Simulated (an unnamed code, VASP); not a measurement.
## Two plane-wave programs on SnO2

INCAR

```
SYSTEM = SnO2
PREC     = Accurate       ! precision mode
ENCUT    = 520            ! plane-wave cutoff, eV
EDIFF    = 1E-7           ! SCF threshold, eV
ISMEAR   = 0              ! smearing method
SIGMA    = 0.05           ! smearing width, eV
LREAL    = .FALSE.        ! projectors in reciprocal space
LASPH    = .TRUE.         ! aspherical terms in the spheres
NELM     = 60             ! most SCF steps
ALGO     = Normal         ! electronic algorithm
ISIF     = 2              ! what is computed and relaxed
LWAVE    = .FALSE.        ! write WAVECAR
LCHARG   = .TRUE.         ! write CHGCAR
GGA      = PE             ! functional
LELF     = .TRUE.         ! ELF
LVHAR    = .TRUE.       
NBANDS   = 35             ! bands
```

The input KPOINTS:

```
regular mesh
0
G
  6 6 8
  0 0 0
```

Contents of POSCAR:

```
SnO2
1.0
    4.8265176357      0.0000000000      0.0000000000
    0.0000000000      4.8283676035      0.0000000000
    0.0000000000      0.0000000000      3.2381666599
Sn O
2 4
Direct
    0.4594800569      0.4595146881      0.3952993350
   -0.0405199431     -0.0404853119     -0.1047006650
    0.3064962475      0.3066616298      0.0000000000
    0.8064962475      0.1933383702      0.5000000000
    0.1935037525      0.8066616298      0.5000000000
    0.6935037525      0.6933383702      0.0000000000
```

Input for the unnamed code:

```yaml
crystal:
  lattice:
    - [4.8265176357, 0.0, 0.0]
    - [0.0, 4.8283676035, 0.0]
    - [0.0, 0.0, 3.2381666599]
  atoms:
    - { symbol: Sn, position: [0.4594800569, 0.4595146881, 0.395299335] }
    - { symbol: Sn, position: [-0.0405199431, -0.0404853119, -0.104700665] }
    - { symbol: O, position: [0.3064962475, 0.3066616298, 0.0] }
    - { symbol: O, position: [0.8064962475, 0.1933383702, 0.5] }
    - { symbol: O, position: [0.1935037525, 0.8066616298, 0.5] }
    - { symbol: O, position: [0.6935037525, 0.6933383702, 0.0] }
basis:
  ecutwfc: 420
kpoints:
  mp_grid: { grid: [6, 6, 8] }
hamiltonian:
  xc: pbe
scf:
  occupations: { method: gaussian, width: 0.05 }
output:
  forces: true
  stress: true
  eigenvalues: true
```

Change from the starting cell: all Sn atoms moved +0.438 Å, as atom 1 towards its neighbour atom 3 (O) at 2.089 Å.

Alike in both runs: task single point; functional PBE; k mesh 6 × 6 × 8; occupations gaussian, width 0.05 eV; no spin polarisation.

|  | VASP | unnamed code |
| --- | --- | --- |
| version | VASP 6.6.1 | unnamed code |
| potentials or method | VASP PAW PBE potentials, release 64 (Sn_d, O) | scalar-relativistic, plane waves, PAW |
| plane-wave cutoff (eV) | 520 | 420 |
| valence electrons in the cell | 52 | 52 |

The unnamed code gave:

```
gap on the k mesh at the Fermi level (eV)                     : 0.85
least direct gap on the mesh (eV)                             : 0.85
pressure (GPa)                                                : 25.8
traceless stress, the component that is largest in VASP (GPa) : 12.21
rms of the force components (eV/Å)                            : 5.547
```

Problem. Estimate VASP's values.

Solution. gap on the k mesh at the Fermi level (eV): 0.82; least direct gap on the mesh (eV): 0.82; pressure (GPa): 25.1; traceless stress, the component that is largest in VASP (GPa): 11.15; rms of the force components (eV/Å): 5.326.

Atom by atom the forces differ by 0.252 eV/Å (rms over components). With one functional, cell and mesh, what is left measures potentials, basis and numerics.

Time and hardware:

|  | unnamed code | VASP |
| --- | --- | --- |
| wall time | 36 s | not given |
| run on | 1 thread | 1 core |
| processor | Arm Neoverse V2 | Intel Xeon 6975P-C (Granite Rapids) |
| launch command | `dft run input.yaml --threads 1 --pin off --max-ram 2560MiB --backend cpu --events-out ev --progress --plain --runs-dir out` | `mpirun -np 1 vasp_std > vasp.out` |

Each run was timed once on a host shared with other jobs, which can slow it. A time includes anything else that the run computed. The unnamed code was a development build. These times show the scale of the cost.
